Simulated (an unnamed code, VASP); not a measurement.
## GeSe in VASP and in the unnamed code

```
Ge Se
1.0
    10.96238    0.00000    0.00000
     0.00000    3.90066    0.00000
     0.00000    0.00000    4.45790
Ge Se
4 4
Direct
  0.12307 0.25000 0.11409
  0.87693 0.75000 0.88591
  0.37693 0.75000 0.61409
  0.62307 0.25000 0.38591
  0.85362 0.25000 0.50163
  0.14638 0.75000 0.49837
  0.64638 0.75000 0.00163
  0.35362 0.25000 0.99837
```

Change from the starting cell: volume scaled by 1.04, ions relaxed.

Alike in both runs: functional PBE; k mesh 4 × 11 × 10; occupations fermi-dirac, width 0.02 eV; no spin polarisation.

The unnamed code relaxed the structure, and its values are those at the end. VASP's run is a single point on that final structure, the one shown.

|  | VASP | unnamed code |
| --- | --- | --- |
| version | VASP 6.6.1 | unnamed code |
| potentials or method | VASP PAW PBE potentials, release 64 (Ge_d, Se) | plane-wave PAW, scalar-relativistic |
| plane-wave cutoff (eV) | 500 | 420 |
| valence electrons in the cell | 80 | 120 |

|  | VASP | unnamed code | unnamed code less VASP |
| --- | --- | --- | --- |
| gap on the k mesh at the Fermi level (eV) | 0.88 | 0.88 | +0.007 |
| pressure (GPa) | 0.5 | 0.5 | -0.02 |
| rms of the force components (eV/Å) | 0.014 | 0.010 | -0.0044 |

The functional is the same, so the differences come from potentials, cutoffs and numerics. VASP's potentials hold 80 valence electrons a cell and the unnamed code's 120, so a difference there can come from the potentials and not from the codes. The unnamed code's warnings: stress scf threshold loose.

Run times:

|  | VASP | unnamed code |
| --- | --- | --- |
| wall time | not given | 229 s |
| run on | 1 core | 1 thread |
| processor | virtual AMD Turin | Intel Xeon 6975P-C (Granite Rapids) |
| launch command | `mpirun -np 1 vasp_std > vasp.out` | `dft run input.yaml --threads 1 --pin off --max-ram 3072MiB --backend cpu --events-out ev --progress --plain --runs-dir out` |

Each run was timed once on a shared host, so it is rough. The unnamed code's time covers its whole relaxation, of 5 steps. The unnamed code was a development build.
